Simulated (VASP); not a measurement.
Wanted: the native input for a VASP 6.6.1 run.

* Task: single point
* Functional: PBE
* Potentials or basis: VASP PAW PBE potentials, release 64 (Ga_d, As, Se)
* Cutoff: 500 eV
* k mesh: 2 × 2 × 2
* Occupations: gaussian, width 0.15 eV
* Spin: no spin polarisation
* Dipole correction: no
* Further INCAR settings: ALGO = Normal; EDIFF = 1e-06; NBANDS = 47

The structure of GaAsSe3 lies in POSCAR:

```
GaAsSe3
1.0
    0.0000000000      5.1176226050      5.1176226050
    5.1176226050      0.0000000000      5.1176226050
    5.1176226050      5.1176226050      0.0000000000
Ga As Se
2 2 6
Direct
    0.2500000000      0.2500000000      0.2500000000
    0.7500000000      0.7500000000      0.7500000000
    0.0000000000      0.0000000000      0.0000000000
    0.5000000000      0.5000000000      0.5000000000
    0.2499099787      0.7500900213      0.7500900213
    0.2499099787      0.7500900213      0.2499099787
    0.7500900213      0.2499099787      0.7500900213
    0.7500900213      0.7500900213      0.2499099787
    0.2499099787      0.2499099787      0.7500900213
    0.7500900213      0.2499099787      0.2499099787
```

The cell was generated, and may not be a known phase.

These files were run (other wordings do the same):

INCAR

```
ALGO = Normal ; EDIFF = 1E-6
ENCUT = 500 ; GGA = PE
GGA_COMPAT = False ; ISIF = 2
ISMEAR = 0 ; LASPH = True
LCHARG = False ; LREAL = False
LWAVE = False ; NBANDS = 47
NELM = 120 ; PREC = Accurate
SIGMA = 0.15
```

KPOINTS

```
k-points
0
Gamma
  2 2 2
```

Potentials or basis: VASP PAW PBE potentials, release 64 (Ga_d, As, Se).

Launch:

```bash
$ cat potpaw_PBE.64/Ga_d/POTCAR potpaw_PBE.64/As/POTCAR potpaw_PBE.64/Se/POTCAR > POTCAR
$ mpirun -np 1 vasp_std > vasp.out
```

It gave:

```yaml
Pressure: 0.2 GPa
Largest_force: 0.004 eV/Å
Band_gap_on_the_k_mesh: zero (bands 36 and 37 overlap by 0.12 eV)
```

Caveat: the k points lie up to 0.53 Å⁻¹ apart.

Wall time 82 s on 1 thread of Intel(R) Xeon(R) Processor (Emerald Rapids), on a shared host, peak memory 0.4 GiB.
